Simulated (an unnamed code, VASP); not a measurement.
# Be: VASP beside the unnamed code

INCAR

```
SYSTEM = Be
PREC = Accurate ; ENCUT = 520
EDIFF = 1E-7 ; ISMEAR = 0
SIGMA = 0.15 ; LREAL = .False.
LASPH = .True. ; NELM = 100
ALGO = Fast ; ISIF = 2
LWAVE = .False. ; LCHARG = .False.
GGA = PE ; IVDW = 12
NBANDS = 9
```

KPOINTS

```
regular mesh
0
Gamma
  24 24 12
  0 0 0
```

Contents of POSCAR:

```
Be
1.0
    2.2141966284      0.0000000000      0.0000000000
   -1.1070983142      1.9175505292      0.0000000000
    0.0000000000      0.0000000000      3.5001053904
Be
2
Direct
    0.3035398264      0.6908120539      0.2500000000
    0.6964601736      0.3091879461      0.7500000000
```

Input for the unnamed code:

```yaml
crystal:
  lattice:
    - [2.2141966284, 0.0, 0.0]
    - [-1.1070983142, 1.9175505292, 0.0]
    - [0.0, 0.0, 3.5001053904]
  atoms:
    - { symbol: Be, position: [0.3035398264, 0.6908120539, 0.25] }
    - { symbol: Be, position: [0.6964601736, 0.3091879461, 0.75] }
basis:
  ecutwfc: 520.0
kpoints:
  mp_grid: { grid: [24, 24, 12] }
hamiltonian:
  xc: pbe
  dispersion: d3bj
scf:
  occupations: { method: gaussian, width: 0.15 }
output:
  forces: true
  stress: true
  eigenvalues: true
```

Change from the starting cell: mode 4 frozen in at -0.093 Å and mode 5 at +0.046 Å (largest displacements).

Alike in both runs: task single point; functional PBE; dispersion D3(BJ); k mesh 24 × 24 × 12; occupations gaussian, width 0.15 eV; no spin polarisation.

|  | VASP | unnamed code |
| --- | --- | --- |
| version | VASP 6.6.1 | unnamed code |
| potentials or method | VASP PAW PBE potentials, release 64 (Be) | scalar-relativistic, plane waves, PAW |
| plane-wave cutoff (eV) | 520 | 520 |
| valence electrons in the cell | 4 | 4 |

VASP gave:

```
gap on the k mesh at the Fermi level (eV)                     : none
pressure (GPa)                                                : 1.0
traceless stress, the component that is largest in VASP (GPa) : 6.08
rms of the force components (eV/Å)                            : 0.345
```

Question: What did the unnamed code give for the same quantities?

Answer: gap on the k mesh at the Fermi level (eV): none; pressure (GPa): 0.8; traceless stress, the component that is largest in VASP (GPa): 6.06; rms of the force components (eV/Å): 0.345.

Atom by atom the forces differ by 0.000 eV/Å (rms over components). A gap of «none» marks a metal or a gap that the smearing closes.

Cost of the runs:

- unnamed code: 16 s of wall time on 1 thread of an Arm Neoverse V1, started by `dft run input.yaml --threads 1 --pin off --max-ram 2048MiB --backend cpu --events-out ev --progress --plain --runs-dir out`.

Each time is that of a single run on a host shared with other jobs, which can slow it. A time includes anything else that the run computed. The unnamed code was a development build.
